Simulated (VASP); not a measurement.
Set up this calculation in VASP 6.6.1, as the native input.

| Property | Result |
| --- | --- |
| Task | single point |
| Functional | r2SCAN |
| Potentials or basis | VASP PAW PBE potentials, release 64 (H, Zr_sv) |
| Cutoff | 440 eV |
| k mesh | 14 × 14 × 1 |
| Occupations | fermi-dirac, width 0.1 eV |
| Spin | no spin polarisation |
| Dipole correction | yes |
| Further INCAR settings | ALGO = Normal; EDIFF = 1e-06; NBANDS = 14 |

The system is ZrH2, a slab with vacuum.

```
H Zr
1.0
     3.39413    0.00000    0.00000
    -1.69707    2.93941    0.00000
     0.00000    0.00000   17.38560
H Zr
2 1
Direct
  0.66667 0.83333 0.45303
  0.33333 0.16667 0.54697
  0.00000 0.50000 0.50000
```

These files were run (other wordings do the same):

POSCAR

```
ZrH2
1.0
    3.3941343092      0.0000000000      0.0000000000
   -1.6970671546      2.9394065356      0.0000000000
    0.0000000000      0.0000000000     17.3856000000
H Zr
2 1
Direct
    0.6666666667      0.8333333333      0.4530293402
    0.3333333333      0.1666666667      0.5469706425
    1.0000000000      0.5000000000      0.5000000172
```

INCAR.step1

```
SYSTEM = ZrH2
  ALGO = Normal
  DIPOL = 0.5 0.5 0.500
  EDIFF = 1E-5
  ENCUT = 440
  GGA = PE
  GGA_COMPAT = .False.
  IDIPOL = 3
  ISMEAR = -1
  LASPH = .True.
  LCHARG = .False.
  LDIPOL = .True.
  LREAL = .False.
  LWAVE = .True.
  NBANDS = 14
  NELM = 120
  NELMDL = -8
  PREC = Accurate
  SIGMA = 0.1
```

INCAR.step2

```
SYSTEM = ZrH2
  ALGO = Normal
  DIPOL = 0.5 0.5 0.500
  EDIFF = 1E-6
  ENCUT = 440
  GGA_COMPAT = .False.
  IDIPOL = 3
  ISIF = 2
  ISMEAR = -1
  ISTART = 1
  LASPH = .True.
  LCHARG = .False.
  LDIPOL = .True.
  LMIXTAU = .True.
  LREAL = .False.
  LWAVE = .False.
  METAGGA = R2SCAN
  NBANDS = 14
  NELM = 120
  PREC = Accurate
  SIGMA = 0.1
```

KPOINTS

```
k-points
0
Gamma
  14 14 1
  0 0 0
```

Potentials or basis: VASP PAW PBE potentials, release 64 (H, Zr_sv).

Launch:

```sh
$ cat potpaw_PBE.64/H/POTCAR potpaw_PBE.64/Zr_sv/POTCAR > POTCAR
$ cp INCAR.step1 INCAR
$ mpirun -np 1 vasp_std > vasp.out
$ cp INCAR.step2 INCAR
$ mpirun -np 1 vasp_std > vasp.out
```

Results of the run:

```
Largest force          : 0.003 eV/Å
Band gap on the k mesh : 0.10 eV (least direct gap 0.16 eV)
```

Caveat: the PAW data sets were made with another functional, which shifts forces and pressure a little.

Run time: 5.9 min on 1 thread of Intel(R) Xeon(R) Processor (Emerald Rapids), with other jobs on the host, peak memory 0.29 GiB.
